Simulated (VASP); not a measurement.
# GaN (R3m) in VASP: notebook

Runs on GaN. Level: r2SCAN. Tasks: single point.

Everything below comes from runs of VASP 6.6.1. Logs are shortened: lines on timing, memory, paths and dates and some standing lists are left out, and cuts for length are marked.

### 1 The cell of the first run

It takes space group R3m (No. 160, trigonal). Conventional cell: a = 3.364 Å, b = 3.364 Å, c = 7.005 Å, α = 90.00°, β = 90.00°, γ = 120.00°. Within 2.3 Å of Ga (site symmetry 3m) lie 4 N at 1.75 to 2.03 Å. N (site symmetry 3m) has 4 Ga at 1.75 to 2.03 Å within 2.3 Å.

### 2 Single point, r2SCAN

The input, POSCAR:

```
GaN
1.0
   -0.2378946658      2.1410519926      2.1410519926
    2.1410519926     -0.2378946658      2.1410519926
    2.1410519926      2.1410519926     -0.2378946658
Ga N
1 1
Direct
    0.0000000000      0.0000000000      0.0000000000
    0.7500000000      0.7500000000      0.7500000000
```

The input, INCAR.step1:

```
PREC = Accurate
ENCUT = 520
ISMEAR = 0
SIGMA = 0.05
LREAL = F
LASPH = T
NELM = 60
NBANDS = 16
GGA = PE
ALGO = Normal
EDIFF = 1E-4
LWAVE = T
LCHARG = F
```

The input, INCAR.step2:

```
PREC = Accurate
ENCUT = 520
EDIFF = 1E-7
ISMEAR = 0
SIGMA = 0.05
LREAL = F
LASPH = T
NELM = 60
ALGO = Normal
ISIF = 2
LWAVE = F
LCHARG = F
METAGGA = R2SCAN
LMIXTAU = T
NBANDS = 16
ISTART = 1
```

The input, KPOINTS:

```
Automatic mesh
0
Gamma
  12 12 12
```

Potentials or basis: VASP PAW PBE potentials, release 64 (Ga_d, N).

Started as:

```console
$ cat potpaw_PBE.64/Ga_d/POTCAR potpaw_PBE.64/N/POTCAR > POTCAR
$ cp INCAR.step1 INCAR
$ mpirun -np 1 vasp_std > vasp.out
$ cp INCAR.step2 INCAR
$ mpirun -np 1 vasp_std > vasp.out
```

OUTCAR:

```text
PREC = Accurate
   ENCUT = 520
   EDIFF = 1E-7
   ISMEAR = 0
   LREAL = F
   LASPH = T
   NELM = 60
   ISIF = 2
   METAGGA = R2SCAN
   ISTART = 1

 ion  position               nearest neighbor table
   1  0.000  0.000  0.000-   2 1.75   2 2.03   2 2.03   2 2.03
   2  0.750  0.750  0.750-   1 1.75   1 2.03   1 2.03   1 2.03

  LATTYP: Found a trigonal (rhomboedric) cell.
 ALAT       =     3.0372357732
 COS(alpha) =     0.3865030675

  Lattice vectors:

 A1 = (  -0.2378946658,   2.1410519926,   2.1410519926)
 A2 = (   2.1410519926,  -0.2378946658,   2.1410519926)
 A3 = (   2.1410519926,   2.1410519926,  -0.2378946658)

Analysis of symmetry for initial positions (statically):
=====================================================================
 Subroutine PRICEL returns:
 Original cell was already a primitive cell.

 Routine SETGRP: Setting up the symmetry group for a
 trigonal (rhombohedral) supercell.

 Subroutine GETGRP returns: Found  6 space group operations
 (whereof  6 operations were pure point group operations)
 out of a pool of 12 trial point group operations.

The static configuration has the point symmetry C_3v.

Analysis of symmetry for dynamics (positions and initial velocities):
=====================================================================
 Subroutine PRICEL returns:
 Original cell was already a primitive cell.

 Routine SETGRP: Setting up the symmetry group for a
 trigonal (rhombohedral) supercell.

 Subroutine GETGRP returns: Found  6 space group operations
 (whereof  6 operations were pure point group operations)
 out of a pool of 12 trial point group operations.

The dynamic configuration has the point symmetry C_3v.

 Subroutine INISYM returns: Found  6 space group operations
 (whereof  6 operations are pure point group operations),
 and found     1 'primitive' translations

----------------------------------------------------------------------------------------

                                     Primitive cell

  volume of cell :      22.8877

  direct lattice vectors                    reciprocal lattice vectors
    -0.237894666  2.141051993  2.141051993    -0.197813698  0.222540410  0.222540410
     2.141051993 -0.237894666  2.141051993     0.222540410 -0.197813698  0.222540410
     2.141051993  2.141051993 -0.237894666     0.222540410  0.222540410 -0.197813698

  length of vectors
     3.037235773  3.037235773  3.037235773     0.371723993  0.371723993  0.371723993

  position of ions in fractional coordinates (direct lattice)
     0.000000000  0.000000000  0.000000000
     0.750000000  0.750000000  0.750000000

  ion indices of the primitive-cell ions
   primitive index   ion index
                 1           1
                 2           2

----------------------------------------------------------------------------------------

 KPOINTS: Automatic mesh

Automatic generation of k-mesh.
 Grid dimensions read from file:
 generate k-points for:   12   12   12

 Generating k-lattice:

  Cartesian coordinates                     Fractional coordinates (reciprocal lattice)
    -0.016484475  0.018545034  0.018545034     0.083333333  0.000000000  0.000000000
     0.018545034 -0.016484475  0.018545034     0.000000000  0.083333333  0.000000000
     0.018545034  0.018545034 -0.016484475     0.000000000  0.000000000  0.083333333

  Length of vectors
     0.030976999  0.030976999  0.030976999

  Shift w.r.t. Gamma in fractional coordinates (k-lattice)
     0.000000000  0.000000000  0.000000000

 Subroutine IBZKPT returns following result:
 ===========================================

 Found    189 irreducible k-points:

 Following reciprocal coordinates:
            Coordinates               Weight
  0.000000  0.000000  0.000000      1.000000
  0.083333  0.000000  0.000000      6.000000
  0.166667  0.000000  0.000000      6.000000
  0.250000  0.000000  0.000000      6.000000
  0.333333 -0.000000 -0.000000      6.000000
  0.416667  0.000000  0.000000      6.000000
[... 16 lines left out ...]
  0.500000  0.166667  0.000000     12.000000
 -0.416667  0.166667  0.000000     12.000000
 [... further k-points ...]
   k-points           NKPTS =    189   k-points in BZ     NKDIM =    189   number of bands    NBANDS=     16
   number of dos      NEDOS =    301   number of ions     NIONS =      2
   total plane-waves  NPLWV =  13824
   dimension x,y,z NGX =    24 NGY =   24 NGZ =   24
   dimension x,y,z NGXF=    48 NGYF=   48 NGZF=   48
   ions per type =               1   1
   NGX,Y,Z   is equivalent  to a cutoff of  13.14, 13.14, 13.14 a.u.
   NGXF,Y,Z  is equivalent  to a cutoff of  26.27, 26.27, 26.27 a.u.
 SYSTEM =  unknown system
   PREC   = accura    normal or accurate (medium, high low for compatibility)
   ISTART =      1    job   : 0-new  1-cont  2-samecut
   ICHARG =      0    charge: 1-file 2-atom 10-const
   ISPIN  =      1    spin polarized calculation?
   LNONCOLLINEAR =      F non collinear calculations
   LSORBIT =      F    spin-orbit coupling
   LASPH  =      T    aspherical Exc in radial PAW
   ENCUT  =  520.0 eV  38.22 Ry    6.18 a.u.   5.65  5.65  5.65*2*pi/ulx,y,z
   NELM   =     60;   NELMIN=  2; NELMDL=  0     # of ELM steps
   EDIFF  = 0.1E-06   stopping-criterion for ELM
   LREAL  =      F    real-space projection
   EDIFFG = 0.1E-05   stopping-criterion for IOM
   NSW    =      0    number of steps for IOM
   IBRION =     -1    ionic relax: 0-MD 1-quasi-New 2-CG
   NFREE  =      0    steps in history (QN), initial steepest desc. (CG)
   ISIF   =      2    stress and relaxation
   ISYM   =      2    0-nonsym 1-usesym 2-fastsym
   POTIM  = 0.5000    time-step for ionic-motion
   TEBEG  =    0.0;   TEEND  =   0.0 temperature during run
   PSTRESS=    0.0 pullay stress
   NELECT =      18.0000    total number of electrons
   NUPDOWN=      -1.0000    fix difference up-down
   EMIN   =  10.00;   EMAX   =-10.00  energy-range for DOS
   EFERMI =   0.00;   METHOD = LEGACY
   ISMEAR =     0;   SIGMA  =   0.05  broadening in eV -4-tet -1-fermi 0-gaus
   EFERMI_NEDOS =   21; number of points for ismear=-14 and -15
   IALGO  =     38    algorithm
   IMIX   =      4    mixing-type and parameters
     AMIX     =   0.40;   BMIX     =  1.00
     AMIX_MAG =   1.60;   BMIX_MAG =  1.00
  volume/ion in A,a.u.               =      11.44        77.23
  Fermi-wavevector in a.u.,A,eV,Ry     =   1.511117  2.855596 31.068543  2.283473
  Thomas-Fermi vector in A             =   2.621216
   LORBIT       =      0    0 simple, 1 ext, 2 COOP (PROOUT), +10 PAW based schemes
   METAGGA = R2SCAN    functional components
   LHFCALC =     F    Hartree Fock is set to
   AEXX    =    0.0000 exact exchange contribution
   IVDW    =     0    specifies the selected vdW correction
   LEPSILON=     F    determine dielectric tensor
   LRPA    =     F    only Hartree local field effects (RPA)
 non-spin polarized calculation
 Gauss-broadening in eV      SIGMA  =   0.05
  energy-cutoff  :      520.00
  volume of cell :       22.89
 maximum number of plane-waves:       633
   NGX = 11   NGY = 11   NGZ = 11

 number of electron      18.0000010 magnetization

 Free energy of the ion-electron system (eV)
  ---------------------------------------------------
  ext. energy  EPLUGINS =         0.00000000
  ---------------------------------------------------
  free energy    TOTEN  =       -21.34097625 eV

  energy without entropy =      -21.34097625  energy(sigma->0) =      -21.34097625

 E-fermi :   5.5700     XC(G=0): -12.6198

 val. band max:        5.2610579692   @ k =   0.0000   0.0000   0.0000
 cond. band min:       6.6823186485   @ k =   0.0000   0.0000   0.0000
 fundamental gap:      1.4212606792
 Fermi energy:         5.5700032211

 k-point     1 :       0.0000    0.0000    0.0000
  band No.  band energies     occupation
      1     -11.8983      2.00000
      2      -8.8994      2.00000
      3      -8.8994      2.00000
      4      -8.8402      2.00000
      5      -8.5167      2.00000
      6      -8.5167      2.00000
[... 8 lines left out ...]
     15      24.2004      0.00000
     16      24.2004      0.00000

 k-point     2 :       0.0833    0.0000    0.0000
  band No.  band energies     occupation
      1     -11.8314      2.00000
      2      -8.8940      2.00000
      3      -8.8867      2.00000
      4      -8.8131      2.00000
      5      -8.5185      2.00000
      6      -8.5143      2.00000
[... 8 lines left out ...]
     15      23.4439      0.00000
     16      24.1573      0.00000

 k-point     3 :       0.1667    0.0000    0.0000
  band No.  band energies     occupation
      1     -11.6503      2.00000
      2      -8.8804      2.00000
      3      -8.8543      2.00000
      4      -8.7189      2.00000
      5      -8.5221      2.00000
      6      -8.5018      2.00000
[... 8 lines left out ...]
     15      23.1752      0.00000
     16      23.8795      0.00000

 k-point     4 :       0.2500    0.0000    0.0000
  band No.  band energies     occupation
      1     -11.4127      2.00000
      2      -8.8653      2.00000
      3      -8.8165      2.00000
      4      -8.5716      2.00000
      5      -8.5233      2.00000
      6      -8.4206      2.00000
[... 8 lines left out ...]
     15      22.6684      0.00000
     16      24.1700      0.00000

 k-point     5 :       0.3333   -0.0000   -0.0000
  band No.  band energies     occupation
      1     -11.1965      2.00000
      2      -8.8547      2.00000
      3      -8.7862      2.00000
      4      -8.5196      2.00000
      5      -8.5159      2.00000
      6      -8.1024      2.00000
[... 8 lines left out ...]
     15      22.3245      0.00000
     16      25.1268      0.00000

 k-point     6 :       0.4167    0.0000    0.0000
  band No.  band energies     occupation
      1     -11.0579      2.00000
      2      -8.8500      2.00000
      3      -8.7688      2.00000
      4      -8.5136      2.00000
      5      -8.4929      2.00000
      6      -7.6985      2.00000
[... 8 lines left out ...]
     15      22.9281      0.00000
     16      25.9756      0.00000

 k-point     7 :       0.5000    0.0000    0.0000
  band No.  band energies     occupation
      1     -11.0121      2.00000
      2      -8.8490      2.00000
      3      -8.7635      2.00000
      4      -8.5107      2.00000
      5      -8.4845      2.00000
      6      -7.4977      2.00000
[... 8 lines left out ...]
     15      23.5783      0.00000
     16      26.1475      0.00000

 k-point     8 :       0.0833    0.0833    0.0000
  band No.  band energies     occupation
      1     -11.7981      2.00000
      2      -8.8889      2.00000
      3      -8.8747      2.00000
      4      -8.8083      2.00000
      5      -8.5229      2.00000
      6      -8.5138      2.00000
[... 8 lines left out ...]
     15      24.0278      0.00000
     16      24.5447      0.00000

 k-point     9 :       0.1667    0.0833    0.0000
  band No.  band energies     occupation
      1     -11.6464      2.00000
      2      -8.8740      2.00000
      3      -8.8408      2.00000
      4      -8.7429      2.00000
      5      -8.5258      2.00000
      6      -8.5056      2.00000
[... 8 lines left out ...]
     15      23.9977      0.00000
     16      24.5870      0.00000
[... 172 lines left out ...]
 k-point    19 :       0.1667    0.1667    0.0000
  band No.  band energies     occupation
      1     -11.5321      2.00000
      2      -8.8478      2.00000
      3      -8.8054      2.00000
      4      -8.7254      2.00000
      5      -8.5105      2.00000
      6      -8.5053      2.00000
[... 8 lines left out ...]
     15      25.4185      0.00000
     16      25.4913      0.00000

 k-point    20 :       0.2500    0.1667    0.0000
  band No.  band energies     occupation
      1     -11.3457      2.00000
      2      -8.8229      2.00000
      3      -8.7661      2.00000
      4      -8.6635      2.00000
      5      -8.5027      2.00000
      6      -8.4176      2.00000
[... 8 lines left out ...]
     15      25.3215      0.00000
     16      25.9909      0.00000

 k-point    21 :       0.3333    0.1667    0.0000
  band No.  band energies     occupation
      1     -11.1517      2.00000
      2      -8.8087      2.00000
      3      -8.7412      2.00000
      4      -8.6149      2.00000
      5      -8.4948      2.00000
      6      -8.1474      2.00000
[... 8 lines left out ...]
     15      25.2615      0.00000
     16      26.0132      0.00000

 k-point    22 :       0.4167    0.1667    0.0000
  band No.  band energies     occupation
      1     -11.0080      2.00000
      2      -8.8048      2.00000
      3      -8.7293      2.00000
      4      -8.5842      2.00000
      5      -8.4861      2.00000
      6      -7.7389      2.00000
[... 8 lines left out ...]
     15      25.2911      0.00000
     16      26.3258      0.00000

 k-point    23 :       0.5000    0.1667    0.0000
  band No.  band energies     occupation
      1     -10.9379      2.00000
      2      -8.8061      2.00000
      3      -8.7294      2.00000
      4      -8.5600      2.00000
      5      -8.4858      2.00000
      6      -7.3865      2.00000
[... 8 lines left out ...]
     15      25.3837      0.00000
     16      26.2251      0.00000

 k-point    24 :      -0.4167    0.1667    0.0000
  band No.  band energies     occupation
      1     -10.9416      2.00000
      2      -8.8083      2.00000
      3      -8.7403      2.00000
      4      -8.5444      2.00000
      5      -8.4990      2.00000
      6      -7.3556      2.00000
[... 8 lines left out ...]
     15      24.9492      0.00000
     16      26.0710      0.00000

 [... further k-points ...]
[... 5 lines left out ...]
  --------------------------------------------------------------------------------------
  -------------------------------------------------------------------------------------
  Total        1.1563497      1.1563497      1.1563497      3.6037975      3.6037975      3.6037975
  in kB       80.9462500     80.9462500     80.9462500    252.2713481    252.2713481    252.2713481
  external PRESSURE =      80.9462500 kB  Pullay stress =       0.0000000 kB

 VOLUME and BASIS-vectors are now :
 -----------------------------------------------------------------------------
  energy-cutoff  :      520.00
  volume of cell :       22.89
      direct lattice vectors                 reciprocal lattice vectors
    -0.237894666  2.141051993  2.141051993    -0.197813698  0.222540410  0.222540410
     2.141051993 -0.237894666  2.141051993     0.222540410 -0.197813698  0.222540410
     2.141051993  2.141051993 -0.237894666     0.222540410  0.222540410 -0.197813698

 POSITION                                       TOTAL-FORCE (eV/Angst)
 -----------------------------------------------------------------------------------
      0.00000      0.00000      0.00000         1.794143      1.794143      1.794143
      3.03316      3.03316      3.03316        -1.794143     -1.794143     -1.794143
 -----------------------------------------------------------------------------------
    total drift:                               -0.008316     -0.008316     -0.008316

  FREE ENERGIE OF THE ION-ELECTRON SYSTEM (eV)
  ---------------------------------------------------
  free  energy   TOTEN  =       -21.3409762453 eV

  energy  without entropy=      -21.3409762453  energy(sigma->0) =      -21.34097625
```

Run time: 94 s. Hardware: 1 thread of Intel Xeon Platinum 8559C (Emerald Rapids), shared host; peak memory 0.19 GiB.

Results:

```
Free energy            : -21.3410 eV
Pressure               : 8.1 GPa
Largest force          : 3.108 eV/Å
Band gap on the k mesh : 1.42 eV, direct
```

Forces in eV/Å, atoms in the order of the input:
```
Ga   1.794  1.794  1.794
N   -1.794 -1.794 -1.794
```

Caveat: the PAW data sets were made with another functional, which shifts forces and pressure a little.

### 3 Single point, r2SCAN

The input, POSCAR:

```
GaN
1.0
    0.2827500350      2.4033752978      2.4033752978
    2.4033752978      0.2827500350      2.4033752978
    2.4033752978      2.4033752978      0.2827500350
Ga N
1 1
Direct
    0.0000000000      0.0000000000      0.0000000000
    0.7500000000      0.7500000000      0.7500000000
```

The input, INCAR.step1:

```
SYSTEM = GaN
PREC = Accurate
ENCUT = 520
ISMEAR = 0
SIGMA = 0.05
LREAL = .False.
LASPH = .True.
NELM = 80
NBANDS = 16
GGA = PE
ALGO = Normal
EDIFF = 1E-4
LWAVE = .True.
LCHARG = .False.
```

The input, INCAR.step2:

```
SYSTEM = GaN
PREC = Accurate
ENCUT = 520
EDIFF = 1E-7
ISMEAR = 0
SIGMA = 0.05
LREAL = .False.
LASPH = .True.
NELM = 80
ALGO = Normal
ISIF = 2
LWAVE = .False.
LCHARG = .False.
METAGGA = R2SCAN
LMIXTAU = .True.
NBANDS = 16
ISTART = 1
```

The input, KPOINTS:

```
regular mesh
0
Gamma
  12 12 12
  0 0 0
```

Potentials or basis: VASP PAW PBE potentials, release 64 (Ga_d, N).

Started as:

```console
$ cat potpaw_PBE.64/Ga_d/POTCAR potpaw_PBE.64/N/POTCAR > POTCAR
$ cp INCAR.step1 INCAR
$ mpirun -np 1 vasp_std > vasp.out
$ cp INCAR.step2 INCAR
$ mpirun -np 1 vasp_std > vasp.out
```

Run time: 3.9 min. Hardware: 1 thread of Intel Xeon Platinum 8559C (Emerald Rapids), shared host; peak memory 0.21 GiB.

It converged, with:

- Free energy: -21.3289 eV
- Pressure: 8.4 GPa
- Largest force: 0.613 eV/Å
- Band gap on the k mesh: 0.82 eV, direct

Forces on the atoms (eV/Å):
```
Ga  -0.354 -0.354 -0.354
N    0.354  0.354  0.354
```

Stress tensor (GPa, compression positive):
```
  8.36 -20.70 -20.70
-20.70   8.36 -20.70
-20.70 -20.70   8.36
```

Levels at points of the mesh, in eV from the valence-band top:
```tsv
k point	band 5	band 6	band 7	band 8	band 9	band 10	band 11	band 12	band 13	band 14
(0.00, 0.00, 0.00)	-13.91	-13.91	-1.12	0.00	0.00	0.82	9.16	12.36	12.36	16.93
(0.50, 0.00, 0.00)	-13.81	-12.49	-7.42	-1.68	-1.41	3.96	8.28	10.45	11.38	15.93
(0.50, 0.50, 0.00)	-13.80	-12.30	-6.60	-3.63	-2.38	3.02	7.46	11.14	15.03	15.13
(0.50, 0.50, 0.50)	-13.89	-13.33	-7.72	-0.50	-0.50	6.17	8.32	12.53	12.53	17.69
```

Caveat: the PAW data sets were made with another functional, which shifts forces and pressure a little.

(Part 1 of 2 ends here.)
